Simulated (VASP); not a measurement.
Input of a VASP 6.6.1 run:

File INCAR:

```
SYSTEM = AlAs
PREC = Accurate
ENCUT = 400
EDIFF = 1E-6
ISMEAR = 0
SIGMA = 0.05
LREAL = .False.
LASPH = .True.
NELM = 120
ALGO = Normal
ISIF = 2
LWAVE = .False.
LCHARG = .False.
LDIPOL = .True.
IDIPOL = 3
DIPOL = 0.5 0.5 0.372
GGA = PE
IVDW = 12
NBANDS = 16
GGA_COMPAT = .False.
NELMDL = -8
```

KPOINTS

```
regular mesh
0
Gamma
  9 9 1
  0 0 0
```

The input POSCAR:

```
AlAs
1.0
    4.0381638224      0.0000000000      0.0000000000
   -2.0190819112      3.4971524548      0.0000000000
    0.0000000000      0.0000000000     18.4172775195
Al As
2 2
Direct
    0.3333333333      0.6666666667      0.2692384232
    0.0000000000      1.2222222222      0.4988401521
    0.6666666667      0.3333333333      0.2443357872
    0.3333333333      0.8888888889      0.4739375160
```

Potentials or basis: VASP PAW PBE potentials, release 64 (Al, As).

Run with:

```bash
$ cat potpaw_PBE.64/Al/POTCAR potpaw_PBE.64/As/POTCAR > POTCAR
$ mpirun -np 1 vasp_std > vasp.out
```

Problem. What does it give for the dispersion energy per atom?

Solution. -0.178 eV.

Problem. Predict the largest force.

Solution. 0.191 eV/Å.

Forces in eV/Å, atoms in the order of the input:
```
Al  -0.022  0.015  0.189
Al  -0.016  0.033 -0.041
As   0.010  0.053  0.002
As   0.028 -0.102 -0.150
```

Caveat: the cell differs from its parent crystal (layers slid over each other).

The PBE+D3(BJ) single point behind this (4 atoms in its input) took 4.2 min (wall time) on one MPI rank of Intel Xeon 8481C. The host was shared with other jobs, which can slow a run.
